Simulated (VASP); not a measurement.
# TiW16Se32Cl4 in VASP: single point with PBE+D4

Aim: the single point of TiW16Se32Cl4 with PBE+D4.

Program: VASP 6.6.1. These are calculated values, not measurements. Logs are shortened: lines on timing, memory, paths and dates and some standing lists are left out, and cuts for length are marked.

**1. The cell of the first run**

The cell holds a slab with vacuum, 53 atoms: a = 13.128 Å, b = 13.128 Å, c = 18.840 Å, α = 90.00°, β = 90.00°, γ = 120.00°.

**2. Single point, PBE+D4**

File INCAR:

```
SYSTEM = TiW16Se32Cl4
ALGO     = Normal         ! electronic algorithm
EDIFF    = 1E-6           ! SCF threshold, eV
ENCUT    = 400            ! plane-wave cutoff, eV
GGA      = PE             ! functional
GGA_COMPAT= .FALSE.      
ISIF     = 2              ! what is computed and relaxed
ISMEAR   = 0              ! smearing method
IVDW     = 13             ! dispersion correction
LASPH    = .TRUE.         ! aspherical terms in the spheres
LCHARG   = .FALSE.        ! write CHGCAR
LREAL    = Auto         
LWAVE    = .FALSE.        ! write WAVECAR
NBANDS   = 260            ! bands
NELM     = 120            ! most SCF steps
NELMDL   = -8           
PREC     = Accurate       ! precision mode
SIGMA    = 0.03           ! smearing width, eV
```

File KPOINTS:

```
k-points
0
G
  1 1 1
  0 0 0
```

File POSCAR:

```
TiW16Se32Cl4
1.0
   13.1280000000      0.0000000000      0.0000000000
   -6.5640000000     11.3691815009      0.0000000000
    0.0000000000      0.0000000000     18.8400000000
W Se Ti Cl
16 32 1 4
Direct
    0.0004532300      0.0003492200      0.2210686000
    0.0004564300      0.2503487600      0.2210691900
    0.0005013700      0.5003547900      0.2212927700
    0.0005015400      0.7503891700      0.2212933700
    0.2505463500      0.0004365600      0.2212579900
    0.2503168500      0.2502802300      0.2211713200
    0.2505458500      0.5003524100      0.2212576900
    0.2505413000      0.7503924200      0.2212806100
    0.5005728900      0.0003314100      0.2210170800
    0.5006466500      0.2502627200      0.2211262700
    0.5006461000      0.5006250100      0.2211293500
    0.5005714900      0.7504833100      0.2210180000
    0.7505278800      0.0003848600      0.2210467000
    0.7505732000      0.2503245800      0.2210303000
    0.7504617600      0.5003524900      0.2212491400
    0.7505706000      0.7504871200      0.2210338500
    0.1668905400      0.0836111400      0.3104308200
    0.1672289900      0.0836959200      0.1318470500
    0.1668953100      0.3335241500      0.3104330700
    0.1672303700      0.3337761400      0.1318470100
    0.1672341900      0.5836776600      0.3106161400
    0.1671711400      0.5837077200      0.1320059400
    0.1672355800      0.8338021000      0.3106167700
    0.1671722100      0.8337087900      0.1320060300
    0.4174270800      0.0835863100      0.3103670900
    0.4171004700      0.0836665700      0.1318120600
    0.4172666100      0.3337516800      0.3100409400
    0.4171829600      0.3337137900      0.1319221800
    0.4174242000      0.5840828700      0.3103665700
    0.4171008300      0.5836759700      0.1318135600
    0.4173520800      0.8337983300      0.3104571700
    0.4170148600      0.8336278600      0.1317853700
    0.6671946600      0.0836876000      0.3103720500
    0.6672150800      0.0837010200      0.1317008400
    0.6673036300      0.3334715700      0.3103730200
    0.6672377000      0.3337869900      0.1318122000
    0.6673021400      0.5840687500      0.3103786100
    0.6672361300      0.5836924400      0.1318144500
    0.6671940300      0.8337503700      0.3103732500
    0.6672148900      0.8337540500      0.1317031600
    0.9171437000      0.0836937700      0.3103977400
    0.9172008200      0.0837224000      0.1317403200
    0.9170973200      0.3335552100      0.3104819700
    0.9172935500      0.3338677200      0.1318153400
    0.9170714100      0.5836568600      0.3106219500
    0.9171935600      0.5837185000      0.1320065700
    0.9170981700      0.8337855100      0.3104832100
    0.9172895500      0.8336657000      0.1318167800
    0.4210209400      0.3355179100      0.5181193700
    0.6035141400      0.4265887900      0.4819950400
    0.3296476800      0.1531062000      0.4818300900
    0.4209619800      0.3354551300      0.6338588600
    0.3300198700      0.4269171600      0.4818048600
```

Potentials or basis: VASP PAW PBE potentials, release 64 (W_sv, Se, Ti_sv, Cl).

On the command line:

```
> cat potpaw_PBE.64/W_sv/POTCAR potpaw_PBE.64/Se/POTCAR potpaw_PBE.64/Ti_sv/POTCAR potpaw_PBE.64/Cl/POTCAR > POTCAR
> mpirun -np 1 vasp_gam > vasp.out
```

OUTCAR:

```text
SYSTEM = TiW16Se32Cl4
   EDIFF = 1E-6
   ENCUT = 400
   GGA = PE
   ISIF = 2
   ISMEAR = 0
   IVDW = 13
   LASPH = .TRUE.
   LREAL = Auto
   NELM = 120
   NELMDL = -8
   PREC = Accurate

 ion  position               nearest neighbor table
   1  0.000  0.000  0.221-  17 2.53  48 2.53  18 2.53  42 2.53  41 2.53  47 2.53  16 3.28   6 3.28
                            13 3.28   4 3.28   2 3.28   5 3.28
   2  0.000  0.250  0.221-  19 2.53  44 2.53  20 2.53  42 2.53  41 2.53  43 2.53  14 3.28   6 3.28
                            13 3.28   3 3.28   1 3.28   7 3.28
   3  0.001  0.500  0.221-  43 2.53  22 2.53  46 2.53  44 2.53  21 2.53  45 2.53  14 3.28   2 3.28
                             4 3.28  15 3.28   8 3.28   7 3.28
   4  0.001  0.750  0.221-  47 2.53  46 2.53  24 2.53  48 2.53  23 2.53  45 2.53  16 3.28   1 3.28
                             3 3.28   8 3.28  15 3.28   5 3.28
   5  0.251  0.000  0.221-  25 2.53  17 2.53  24 2.53  23 2.53  18 2.53  26 2.53   6 3.28  10 3.28
                             8 3.28   4 3.28   1 3.28   9 3.28
   6  0.250  0.250  0.221-  27 2.53  19 2.53  17 2.53  20 2.53  18 2.53  28 2.54   2 3.28   1 3.28
                             7 3.28   5 3.28  11 3.29  10 3.29
   7  0.251  0.500  0.221-  29 2.53  19 2.53  22 2.53  21 2.53  20 2.53  30 2.53   6 3.28  11 3.28
                             8 3.28   3 3.28   2 3.28  12 3.28
   8  0.251  0.750  0.221-  31 2.53  22 2.53  24 2.53  32 2.53  21 2.53  23 2.53  12 3.28   9 3.28
                             4 3.28   3 3.28   5 3.28   7 3.28
   9  0.501  0.000  0.221-  25 2.53  32 2.53  34 2.53  26 2.53  33 2.53  31 2.53  12 3.28  10 3.28
[... 45 lines left out ...]
  47  0.917  0.834  0.310-   4 2.53   1 2.53  16 2.53
  48  0.917  0.834  0.132-  16 2.53   1 2.53   4 2.53
  49  0.421  0.336  0.518-  52 2.18  50 2.18  51 2.18  53 2.18
  50  0.604  0.427  0.482-  49 2.18
  51  0.330  0.153  0.482-  49 2.18
  52  0.421  0.335  0.634-  49 2.18
  53  0.330  0.427  0.482-  49 2.18

  LATTYP: Found a hexagonal cell.
 ALAT       =    13.1280000000
 C/A-ratio  =     1.4351005484

  Lattice vectors:

 A1 = (  13.1280000000,   0.0000000000,   0.0000000000)
 A2 = (  -6.5640000000,  11.3691815009,   0.0000000000)
 A3 = (   0.0000000000,   0.0000000000,  18.8400000000)

Analysis of symmetry for initial positions (statically):
=====================================================================
 Subroutine PRICEL returns:
 Original cell was already a primitive cell.

 Routine SETGRP: Setting up the symmetry group for a
 hexagonal supercell.

 Subroutine GETGRP returns: Found  1 space group operations
 (whereof  1 operations were pure point group operations)
 out of a pool of 24 trial point group operations.

The static configuration has the point symmetry C_1 .

Analysis of symmetry for dynamics (positions and initial velocities):
=====================================================================
 Subroutine PRICEL returns:
 Original cell was already a primitive cell.

 Routine SETGRP: Setting up the symmetry group for a
 hexagonal supercell.

 Subroutine GETGRP returns: Found  1 space group operations
 (whereof  1 operations were pure point group operations)
 out of a pool of 24 trial point group operations.

The dynamic configuration has the point symmetry C_1 .

 Subroutine INISYM returns: Found  1 space group operations
 (whereof  1 operations are pure point group operations),
 and found     1 'primitive' translations

----------------------------------------------------------------------------------------

                                     Primitive cell

  volume of cell :    2811.9569

  direct lattice vectors                    reciprocal lattice vectors
    13.128000000  0.000000000  0.000000000     0.076173065  0.043978540  0.000000000
    -6.564000000 11.369181501  0.000000000     0.000000000  0.087957079  0.000000000
     0.000000000  0.000000000 18.840000000     0.000000000  0.000000000  0.053078556
[... 116 lines left out ...]

 KPOINTS: k-points

Automatic generation of k-mesh.
 Grid dimensions read from file:
 generate k-points for:    1    1    1

 Generating k-lattice:

  Cartesian coordinates                     Fractional coordinates (reciprocal lattice)
     0.076173065  0.043978540  0.000000000     1.000000000  0.000000000  0.000000000
     0.000000000  0.087957079  0.000000000     0.000000000  1.000000000  0.000000000
     0.000000000  0.000000000  0.053078556     0.000000000  0.000000000  1.000000000

  Length of vectors
     0.087957079  0.087957079  0.053078556

  Shift w.r.t. Gamma in fractional coordinates (k-lattice)
     0.000000000  0.000000000  0.000000000

 Subroutine IBZKPT returns following result:
 ===========================================

 Found      1 irreducible k-points:

 Following reciprocal coordinates:
            Coordinates               Weight
  0.000000  0.000000  0.000000      1.000000
   k-points           NKPTS =      1   k-points in BZ     NKDIM =      1   number of bands    NBANDS=    260
   number of dos      NEDOS =    301   number of ions     NIONS =     53
   total plane-waves  NPLWV = ******
   dimension x,y,z NGX =    90 NGY =   90 NGZ =  126
   dimension x,y,z NGXF=   180 NGYF=  180 NGZF=  252
   ions per type =              16  32   1   4
   NGX,Y,Z   is equivalent  to a cutoff of  11.40, 11.40, 11.12 a.u.
   NGXF,Y,Z  is equivalent  to a cutoff of  22.79, 22.79, 22.24 a.u.
 SYSTEM =  TiW16Se32Cl4
   PREC   = accura    normal or accurate (medium, high low for compatibility)
   ISTART =      0    job   : 0-new  1-cont  2-samecut
   ICHARG =      2    charge: 1-file 2-atom 10-const
   ISPIN  =      1    spin polarized calculation?
   LNONCOLLINEAR =      F non collinear calculations
   LSORBIT =      F    spin-orbit coupling
   LASPH  =      T    aspherical Exc in radial PAW
   ENCUT  =  400.0 eV  29.40 Ry    5.42 a.u.  21.41 21.41 30.72*2*pi/ulx,y,z
   NELM   =    120;   NELMIN=  2; NELMDL= -8     # of ELM steps
   EDIFF  = 0.1E-05   stopping-criterion for ELM
   LREAL  =      T    real-space projection
   EDIFFG = 0.1E-04   stopping-criterion for IOM
   NSW    =      0    number of steps for IOM
   IBRION =     -1    ionic relax: 0-MD 1-quasi-New 2-CG
   NFREE  =      0    steps in history (QN), initial steepest desc. (CG)
   ISIF   =      2    stress and relaxation
   ISYM   =      2    0-nonsym 1-usesym 2-fastsym
   POTIM  = 0.5000    time-step for ionic-motion
   TEBEG  =    0.0;   TEEND  =   0.0 temperature during run
   PSTRESS=    0.0 pullay stress
   NELECT =     456.0000    total number of electrons
   NUPDOWN=      -1.0000    fix difference up-down
   EMIN   =  10.00;   EMAX   =-10.00  energy-range for DOS
   EFERMI =   0.00;   METHOD = LEGACY
   ISMEAR =     0;   SIGMA  =   0.03  broadening in eV -4-tet -1-fermi 0-gaus
   EFERMI_NEDOS =   21; number of points for ismear=-14 and -15
   IALGO  =     38    algorithm
   IMIX   =      4    mixing-type and parameters
     AMIX     =   0.40;   BMIX     =  1.00
     AMIX_MAG =   1.60;   BMIX_MAG =  1.00
  volume/ion in A,a.u.               =      53.06       358.04
  Fermi-wavevector in a.u.,A,eV,Ry     =   0.892744  1.687041 10.843730  0.796992
  Thomas-Fermi vector in A             =   2.014732
   LORBIT       =      0    0 simple, 1 ext, 2 COOP (PROOUT), +10 PAW based schemes
   GGA     = PE    functional components
   LHFCALC =     F    Hartree Fock is set to
   AEXX    =    0.0000 exact exchange contribution
   IVDW    =    13    specifies the selected vdW correction
   LEPSILON=     F    determine dielectric tensor
   LRPA    =     F    only Hartree local field effects (RPA)
 non-spin polarized calculation
 Gauss-broadening in eV      SIGMA  =   0.03
  energy-cutoff  :      400.00
  volume of cell :     2811.96
 maximum number of plane-waves:     25579
 NGX is ok and might be reduce to    90
   NGX = 43   NGY = 43   NGZ = 61

 number of electron     455.9999905 magnetization

 Free energy of the ion-electron system (eV)
  ---------------------------------------------------
  ext. energy  EPLUGINS =         0.00000000
  ---------------------------------------------------
  free energy    TOTEN  =      -369.61925865 eV

  energy without entropy =     -369.61925865  energy(sigma->0) =     -369.61925865

 E-fermi :  -1.1080     XC(G=0):  -4.7485

 val. band max:       -1.2816666244   @ k =   0.0000   0.0000   0.0000
 cond. band min:      -0.4303309867   @ k =   0.0000   0.0000   0.0000
 fundamental gap:      0.8513356377
 Fermi energy:        -1.1080048598

 k-point     1 :       0.0000    0.0000    0.0000
  band No.  band energies     occupation
      1     -74.8832      2.00000
      2     -74.8788      2.00000
      3     -74.8785      2.00000
      4     -74.8783      2.00000
      5     -74.8760      2.00000
      6     -74.8760      2.00000
[... 232 lines left out ...]
    239       1.0703      0.00000
    240       1.2100      0.00000
 [bands above 240 left out]

------------------------ aborting loop because EDIFF is reached ----------------------------------------

  DFT-D4 for vdW energy calculation

  Edisp (eV):  -19.08405

  FORCE on cell =-STRESS in cart. coord.  units (eV):
  Direction    XX          YY          ZZ          XY          YZ          ZX
  --------------------------------------------------------------------------------------
  -------------------------------------------------------------------------------------
  Total       1.01343     1.03247     0.75673    -0.01364    -0.00118    -0.01287
  in kB       0.57743     0.58827     0.43117    -0.00777    -0.00067    -0.00733
  external pressure =        0.53 kB  Pullay stress =        0.00 kB

 VOLUME and BASIS-vectors are now :
 -----------------------------------------------------------------------------
  energy-cutoff  :      400.00
  volume of cell :     2811.96
      direct lattice vectors                 reciprocal lattice vectors
    13.128000000  0.000000000  0.000000000     0.076173065  0.043978540  0.000000000
    -6.564000000 11.369181501  0.000000000     0.000000000  0.087957079  0.000000000
     0.000000000  0.000000000 18.840000000     0.000000000  0.000000000  0.053078556

 POSITION                                       TOTAL-FORCE (eV/Angst)
 -----------------------------------------------------------------------------------
      0.00366      0.00397      4.16493         0.000934      0.000915     -0.000957
     -1.63730      2.84626      4.16494         0.000091     -0.000037     -0.000378
     -3.27775      5.68862      4.16916         0.000806      0.001523     -0.000573
     -4.91897      8.53131      4.16917         0.000634     -0.000035      0.000332
      3.28631      0.00496      4.16850        -0.000425     -0.000518     -0.000539
      1.64332      2.84548      4.16687         0.000301      0.000671     -0.000202
[... 45 lines left out ...]
      3.32446      3.81385     11.94190        -0.001206      0.000715     -0.003929
      1.53022      4.85370      9.07720         0.006159     -0.003847     -0.004114
 -----------------------------------------------------------------------------------
    total drift:                               -0.009844     -0.033218      0.022493

  FREE ENERGIE OF THE ION-ELECTRON SYSTEM (eV)
  ---------------------------------------------------
  free  energy   TOTEN  =      -388.7033083015 eV

  energy  without entropy=     -388.7033083015  energy(sigma->0) =     -388.70330830
```

Wall time 32 min (1 thread of Intel Xeon 8259CL, shared host); peak memory 1.7 GiB.

What came out:

```
Free energy                : -388.7033 eV
Largest force              : 0.038 eV/Å
Band gap on the k mesh     : 0.85 eV
Dispersion energy per atom : -0.360 eV
```

Forces in eV/Å, atoms in the order of the input:
```
W    0.001  0.001 -0.001
W    0.000  0.000  0.000
W    0.001  0.002 -0.001
W    0.001  0.000  0.000
W    0.000 -0.001 -0.001
W    0.000  0.001  0.000
W   -0.001  0.000 -0.001
W   -0.001  0.000 -0.002
W    0.000  0.000  0.000
W   -0.001  0.001 -0.001
W    0.000 -0.001 -0.001
W   -0.001  0.000  0.000
W   -0.001  0.001 -0.001
W    0.000  0.001 -0.001
W   -0.001  0.000 -0.001
W    0.000  0.001 -0.001
Se   0.004  0.001  0.030
Se   0.001  0.000 -0.024
Se  -0.001 -0.002  0.036
Se  -0.003 -0.005 -0.037
Se   0.008  0.003  0.021
Se  -0.002  0.000 -0.022
Se  -0.003 -0.002  0.033
Se  -0.003 -0.003 -0.035
Se   0.002 -0.005  0.028
Se   0.000  0.000 -0.022
Se  -0.001  0.008  0.030
Se   0.001 -0.001 -0.026
Se   0.000 -0.002  0.028
Se   0.000  0.000 -0.022
Se  -0.004  0.005  0.025
Se   0.002 -0.002 -0.018
Se   0.008  0.005  0.025
Se   0.002  0.002 -0.020
Se  -0.004  0.002  0.028
Se  -0.002 -0.005 -0.038
Se   0.010 -0.002  0.028
Se   0.002  0.001 -0.024
Se  -0.001 -0.003  0.024
Se  -0.003 -0.004 -0.037
Se  -0.001 -0.001  0.026
Se  -0.001  0.001 -0.023
Se  -0.002  0.003  0.024
Se   0.002  0.000 -0.020
Se  -0.001 -0.002  0.023
Se  -0.003 -0.002 -0.024
Se  -0.002  0.006  0.023
Se   0.002 -0.001 -0.023
Ti  -0.002 -0.001  0.018
Cl  -0.009 -0.004 -0.009
Cl   0.000  0.008 -0.005
Cl  -0.001  0.001 -0.004
Cl   0.006 -0.004 -0.004
```

Caveat: the k points lie up to 0.55 Å⁻¹ apart; there is no dipole correction, which matters where the two faces differ; spin-orbit coupling is left out, which moves the levels of the heavy elements.
